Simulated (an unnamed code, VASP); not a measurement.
# Zr3H: VASP beside the unnamed code

```
Zr H
1.0
     4.24806    0.00000    0.00000
     0.00000    4.24806    0.00000
     0.00000    0.00000    4.24806
Zr H
3 1
Direct
  0.00000 0.50000 0.50000
  0.50000 0.00000 0.50000
  0.50000 0.50000 0.00000
  0.00000 0.00000 0.00000
```

Alike in both runs: task relaxation of cell and atoms; functional PBE; k mesh 12 × 12 × 12; occupations gaussian, width 0.1 eV; no spin polarisation.

|  | VASP | unnamed code |
| --- | --- | --- |
| version | VASP 6.6.1 | unnamed code |
| potentials or method | VASP PAW PBE potentials, release 64 (Zr_sv, H) | scalar-relativistic, plane waves, PAW |
| plane-wave cutoff (eV) | 600 | 420 |
| valence electrons in the cell | 37 | 37 |

```tsv
	VASP	unnamed code	unnamed code less VASP
gap on the k mesh at the Fermi level, each at its own relaxed structure (eV)	none	none	-
relaxed volume (Å³/atom)	19.08	19.09	+0.010
relaxed length of the cell vector where the two differ most in proportion (Å)	4.242	4.242	+0.0008
```

A gap of «none» marks a metal or a gap that the smearing closes.

How long it took:

- unnamed code: 15 s of wall time on 1 thread of an Intel Xeon 6975P-C (Granite Rapids), started by `dft run input.yaml --threads 1 --pin off --max-ram 2560MiB --backend cpu --events-out ev --progress --plain --runs-dir out`.

Each time is that of a single run on a host shared with other jobs, which can slow it. The unnamed code's time covers its whole relaxation, of 4 steps. The unnamed code was a development build.
